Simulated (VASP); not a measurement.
Set up this calculation in VASP 6.6.1, as the native input.

```
Task                   : relaxation of cell and atoms
Functional             : PBEsol
Dispersion             : D4
Potentials or basis    : VASP PAW PBE potentials, release 64 (O, Li_sv)
Cutoff                 : 750 eV
k mesh                 : 10 × 10 × 10
Occupations            : fermi-dirac, width 0.05 eV
Spin                   : no spin polarisation
Dipole correction      : no
Further INCAR settings : ALGO = Normal; EDIFF = 1e-07; IBRION = 2; EDIFFG = -0.01; NSW = 60; ISIF = 3
```

The structure of Li2O lies in POSCAR:

```
Li2O
1.0
    0.0000000000      2.3268543819      2.3268543819
    2.3268543819      0.0000000000      2.3268543819
    2.3268543819      2.3268543819      0.0000000000
O Li
1 2
Direct
    0.0000000000      0.0000000000      0.0000000000
    0.2500000000      0.2500000000      0.2500000000
    0.7500000000      0.7500000000      0.7500000000
```

These files were run (other wordings do the same):

INCAR

```
PREC = Accurate
ENCUT = 750
EDIFF = 1E-7
ISMEAR = -1
SIGMA = 0.05
LREAL = F
LASPH = T
NELM = 120
ALGO = Normal
ISIF = 3
LWAVE = F
LCHARG = F
GGA = PS
IVDW = 13
IBRION = 2
NSW = 60
EDIFFG = -0.01
GGA_COMPAT = F
NELMIN = 4
```

KPOINTS

```
Automatic mesh
0
Gamma
  10 10 10
```

Potentials or basis: VASP PAW PBE potentials, release 64 (O, Li_sv).

Command:

```sh
$ cat potpaw_PBE.64/O/POTCAR potpaw_PBE.64/Li_sv/POTCAR > POTCAR
$ mpirun -np 1 vasp_std > vasp.out
```

It gave:

- Relaxed volume: 7.94 Å³/atom
- Relaxed cell: a = 3.229 Å, b = 3.229 Å, c = 3.229 Å, α = 60.00°, β = 60.00°, γ = 60.00°
- Space group after relaxing (to 0.05 Å): Fm-3m (No. 225)
- Energy gained by relaxing: 6.9 meV/atom
- Ionic steps: 3
- Pressure after relaxing: -0.1 GPa
- Band gap on the k mesh: 4.89 eV, indirect (least direct gap 5.41 eV)
- Dispersion energy per atom: -0.045 eV

Caveat: the PAW data sets were made with another functional, which shifts forces and pressure a little.

It took 32 s on 1 thread of AMD EPYC 9R45 96-Core Processor (Zen 5) (shared host), peak memory 0.14 GiB.
